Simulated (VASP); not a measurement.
# PaB (Fm-3m) in VASP: notebook, part 2 of 2

VASP 6.6.1. The steps go on from the part before.

### 4 Single point, PBEsol, collinear spin

This run uses another cell than the first one, of 17.35 Å³/atom.

The input, INCAR:

```
SYSTEM = PaB
PREC     = Accurate       ! precision mode
ENCUT    = 520            ! plane-wave cutoff, eV
EDIFF    = 1E-6           ! SCF threshold, eV
ISMEAR   = 0              ! smearing method
SIGMA    = 0.05           ! smearing width, eV
LREAL    = .False.        ! projectors in reciprocal space
LASPH    = .True.         ! aspherical terms in the spheres
NELM     = 150            ! most SCF steps
ALGO     = Normal         ! electronic algorithm
ISIF     = 2              ! what is computed and relaxed
LWAVE    = .False.        ! write WAVECAR
LCHARG   = .True.         ! write CHGCAR
ISPIN    = 2              ! spin polarisation
MAGMOM   = 0.05 0         ! initial moments
LORBIT   = 11             ! projections on sites
LMAXMIX  = 6              ! l up to which the mixer works
GGA      = PS             ! functional
LELF     = .True.         ! ELF
LVHAR    = .True.       
NBANDS   = 19             ! bands
```

The input, KPOINTS:

```
regular mesh
0
Gamma
  10 10 10
  0 0 0
```

The input, POSCAR:

```
PaB
1.0
    0.0000000000      2.5888838435      2.5888838435
    2.5888838435      0.0000000000      2.5888838435
    2.5888838435      2.5888838435      0.0000000000
Pa B
1 1
Direct
    0.5000000000      0.5000000000      0.5000000000
    0.0000000000      0.0000000000      0.0000000000
```

Potentials or basis: VASP PAW PBE potentials, release 64 (Pa, B).

The run is started by

```sh
$ cat potpaw_PBE.64/Pa/POTCAR potpaw_PBE.64/B/POTCAR > POTCAR
$ mpirun -np 1 vasp_std > vasp.out
```

OUTCAR:

```text
SYSTEM = PaB
   PREC = Accurate
   ENCUT = 520
   EDIFF = 1E-6
   ISMEAR = 0
   LREAL = .False.
   LASPH = .True.
   NELM = 150
   ISIF = 2
   ISPIN = 2
   LORBIT = 11
   GGA = PS

 ion  position               nearest neighbor table
   1  0.500  0.500  0.500-   2 2.59   2 2.59   2 2.59   2 2.59   2 2.59   2 2.59
   2  0.000  0.000  0.000-   1 2.59   1 2.59   1 2.59   1 2.59   1 2.59   1 2.59

  LATTYP: Found a face centered cubic cell.
 ALAT       =     5.1777676870

  Lattice vectors:

 A1 = (   0.0000000000,   2.5888838435,   2.5888838435)
 A2 = (   2.5888838435,   0.0000000000,   2.5888838435)
 A3 = (   2.5888838435,   2.5888838435,   0.0000000000)

Analysis of symmetry for initial positions (statically):
=====================================================================
 Subroutine PRICEL returns:
 Original cell was already a primitive cell.

 Routine SETGRP: Setting up the symmetry group for a
 face centered cubic supercell.

 Subroutine GETGRP returns: Found 48 space group operations
 (whereof 48 operations were pure point group operations)
 out of a pool of 48 trial point group operations.

The static configuration has the point symmetry O_h .

Analysis of symmetry for dynamics (positions and initial velocities):
=====================================================================
 Subroutine PRICEL returns:
 Original cell was already a primitive cell.

 Routine SETGRP: Setting up the symmetry group for a
 face centered cubic supercell.

 Subroutine GETGRP returns: Found 48 space group operations
 (whereof 48 operations were pure point group operations)
 out of a pool of 48 trial point group operations.

The dynamic configuration has the point symmetry O_h .

Analysis of structural, dynamic, and magnetic symmetry:
=====================================================================
 Subroutine PRICEL returns:
 Original cell was already a primitive cell.

 Routine SETGRP: Setting up the symmetry group for a
[... 151 lines left out ...]
  ---------------------------------------------------
  free energy    TOTEN  =       -17.21521594 eV

  energy without entropy =      -17.21225275  energy(sigma->0) =      -17.21373435

 E-fermi :   9.7155     XC(G=0): -11.8383

 val. band max:        9.7043536622   @ k =   0.4000   0.3000   0.0000
 cond. band min:       9.7183850831   @ k =   0.3000   0.1000   0.0000
 fundamental gap:      0.0140314209
 Fermi energy:         9.7155098728

 spin component 1

 k-point     1 :       0.0000    0.0000    0.0000
  band No.  band energies     occupation
      1     -31.9394      1.00000
      2      -7.5493      1.00000
      3      -7.5493      1.00000
      4      -7.5493      1.00000
      5       1.9266      1.00000
      6       9.1251      1.00000
[... 517 lines left out ...]
     18      17.6184      0.00000
     19      17.9724      0.00000

 [... further k-points ...]

 spin component 2

 k-point     1 :       0.0000    0.0000    0.0000
  band No.  band energies     occupation
      1     -31.9396      1.00000
      2      -7.5492      1.00000
      3      -7.5492      1.00000
      4      -7.5492      1.00000
      5       1.9265      1.00000
      6       9.1250      1.00000
[... 517 lines left out ...]
     18      17.6184      0.00000
     19      17.9725      0.00000

 [... further k-points ...]

------------------------ aborting loop because EDIFF is reached ----------------------------------------

  FORCE on cell =-STRESS in cart. coord.  units (eV):
  Direction    XX          YY          ZZ          XY          YZ          ZX
  --------------------------------------------------------------------------------------
  -------------------------------------------------------------------------------------
  Total        0.0783795      0.0783795      0.0783795      0.0000000      0.0000000      0.0000000
  in kB        3.6186383      3.6186383      3.6186383      0.0000000      0.0000000      0.0000000
  external PRESSURE =       3.6186383 kB  Pullay stress =       0.0000000 kB

 VOLUME and BASIS-vectors are now :
 -----------------------------------------------------------------------------
  energy-cutoff  :      520.00
  volume of cell :       34.70
      direct lattice vectors                 reciprocal lattice vectors
     0.000000000  2.588883844  2.588883844    -0.193133424  0.193133424  0.193133424
     2.588883844  0.000000000  2.588883844     0.193133424 -0.193133424  0.193133424
     2.588883844  2.588883844  0.000000000     0.193133424  0.193133424 -0.193133424

 POSITION                                       TOTAL-FORCE (eV/Angst)
 -----------------------------------------------------------------------------------
      2.58888      2.58888      2.58888        -0.000000      0.000000      0.000000
      0.00000      0.00000      0.00000         0.000000     -0.000000     -0.000000
 -----------------------------------------------------------------------------------
    total drift:                                0.000000      0.000000      0.000000

  FREE ENERGIE OF THE ION-ELECTRON SYSTEM (eV)
  ---------------------------------------------------
  free  energy   TOTEN  =       -17.2152159417 eV

  energy  without entropy=      -17.2122527513  energy(sigma->0) =      -17.21373435

 total charge

# of ion       s       p       d       f       tot
--------------------------------------------------
    1        2.210   5.963   1.560   1.056  10.790
    2        0.766   1.053   0.000   0.000   1.819
--------------------------------------------------
tot          2.976   7.016   1.560   1.056  12.609

 magnetization (x)

# of ion       s       p       d       f       tot
--------------------------------------------------
    1        0.000   0.000   0.000  -0.000  -0.000
    2       -0.000  -0.000   0.000   0.000  -0.000
--------------------------------------------------
tot          0.000  -0.000   0.000  -0.000  -0.000
```

It took 82 s on 1 thread of Intel Xeon Platinum 8259CL at 2.50GHz (Skylake/Cascade Lake), shared host; peak memory 0.22 GiB.

What came out:

| Property | Result |
| --- | --- |
| Free energy | -17.2152 eV |
| Pressure | 0.4 GPa |
| Band gap on the k mesh | zero (filled and empty bands overlap) |
| Net moment | 0.00 μB per cell |
| Valence electrons inside the program's atomic spheres | Pa 10.79; B 1.82 |

Caveat: the PAW data sets were made with another functional, which shifts forces and pressure a little; spin-orbit coupling is left out, which moves the levels of the heavy elements.

### 5 Summary

| cell | k mesh | gap on the mesh (eV) | pressure (GPa) | moment (μB) |
| --- | --- | --- | --- | --- |
| a = 3.823 Å, angles 60.0°, 2 atoms | 6 × 6 × 6 | none | -14.5 | 0.00 |
| a = 3.653 Å, angles 60.0°, 2 atoms | 10 × 10 × 10 | none | 1.3 | 0.00 |
| a = 3.661 Å, angles 60.0°, 2 atoms | 10 × 10 × 10 | none | 0.4 | 0.00 |

Alike in all rows: task single point; level PBEsol; potentials or basis VASP PAW PBE potentials, release 64 (Pa, B); spin collinear; cutoff (eV) 520; smearing gaussian 0.05 eV.

Caveats: the PAW data sets were made with another functional, which shifts forces and pressure a little; spin-orbit coupling is left out, which moves the levels of the heavy elements; the cell stands under tension (at least some runs).

Absolute energies hang on the potentials; compare differences alone.

The gap in the log of VASP goes by the Fermi energy; the results here count the filled bands.